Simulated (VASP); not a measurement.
A run of VASP 6.6.1:

Contents of INCAR:

```
SYSTEM = BRu4
PREC = Accurate
ENCUT = 500
EDIFF = 1E-6
ISMEAR = 0
SIGMA = 0.2
LREAL = .False.
LASPH = .True.
NELM = 120
ALGO = Normal
ISIF = 2
LWAVE = .False.
LCHARG = .False.
GGA = PE
NBANDS = 38
GGA_COMPAT = .False.
```

The input KPOINTS:

```
regular mesh
0
Gamma
  5 5 5
  0 0 0
```

File POSCAR:

```
BRu4
1.0
   -3.4321868206      3.4321868206      1.3590756498
    3.4321868206     -3.4321868206      1.3590756498
    3.4321868206      3.4321868206     -1.3590756498
B Ru
1 4
Direct
    0.0000000000      0.0000000000      0.0000000000
    0.5000000000      0.2326245783      0.7326245783
    0.5000000000      0.7673754217      0.2673754217
    0.2326245783      0.5000000000      0.7326245783
    0.7673754217      0.5000000000      0.2673754217
```

Potentials or basis: VASP PAW PBE potentials, release 64 (B, Ru_pv).

Launch:

```sh
$ cat potpaw_PBE.64/B/POTCAR potpaw_PBE.64/Ru_pv/POTCAR > POTCAR
$ mpirun -np 1 vasp_std > vasp.out
```

Hardware: 1 thread of Intel Xeon 8481C (shared host).

Q: Estimate the wall time of this run.

A: Wall time 110 s on 1 thread of Intel Xeon 8481C (shared host), peak memory 0.24 GiB. Counts: scf iterations 14, k points 18.
